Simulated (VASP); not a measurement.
Crystal: ZrO2.

```
CELL_PARAMETERS angstrom
-2.00695 2.00695 5.34753
2.00695 -2.00695 5.34753
2.00695 2.00695 -5.34753
ATOMIC_POSITIONS crystal
Zr 0.75000 0.25000 0.50000
Zr 0.00000 0.00000 0.00000
O 0.54863 0.04863 0.50000
O 0.79863 0.79863 0.00000
O 0.20137 0.20137 0.00000
O 0.95137 0.45137 0.50000
```

Base run:

```yaml
Program: VASP 6.6.1
Functional: PBEsol
Potentials_or_basis: VASP PAW PBE potentials, release 64 (Zr_sv, O)
Cutoff: 600 eV
k_mesh: 6 × 6 × 6
Occupations: gaussian, width 0.01 eV
Spin: no spin polarisation
```

Its results: band gap on the k mesh 3.87 eV (least direct gap 4.08 eV); pressure -2.0 GPa; largest force 0.043 eV/Å.

Question: After a change of settings the same cell gave: band gap on the k mesh 3.87 eV (least direct gap 4.08 eV); pressure -4.1 GPa; largest force 0.044 eV/Å. Which change was it?
A. k mesh from 6 × 6 × 6, through Γ to 6 × 6 × 6, shifted; further incar settings from ALGO = Normal; EDIFF = 1e-06; NBANDS = 33 to ALGO = Normal; EDIFF = 1e-06; NBANDS = 33; ISYM = 0
B. dispersion from none to D3(BJ)
C. k mesh from 6 × 6 × 6 to 3 × 3 × 3
D. occupations from gaussian, width 0.01 eV to tetrahedron

Answer: B.

Dispersion adds attraction, which lowers the pressure at fixed volume and, as a term added to the energy, leaves the levels alone.

Caveats: the PAW data sets were made with another functional, which shifts forces and pressure a little; the cell stands under tension (at least some runs).

Cost: 6 timed runs behind this (inputs of 6 atoms) took 78 s to 29 min of wall time each (median 4.5 min), on one MPI rank of Intel Xeon 8259CL. Of these: PBEsol+D3(BJ) single point, 4.5 min; PBEsol single point (4 runs), 78 s to 29 min each. Launch command: `mpirun -np 1 vasp_std > vasp.out`. This isn't a like-for-like benchmark. The hosts were shared with other jobs.
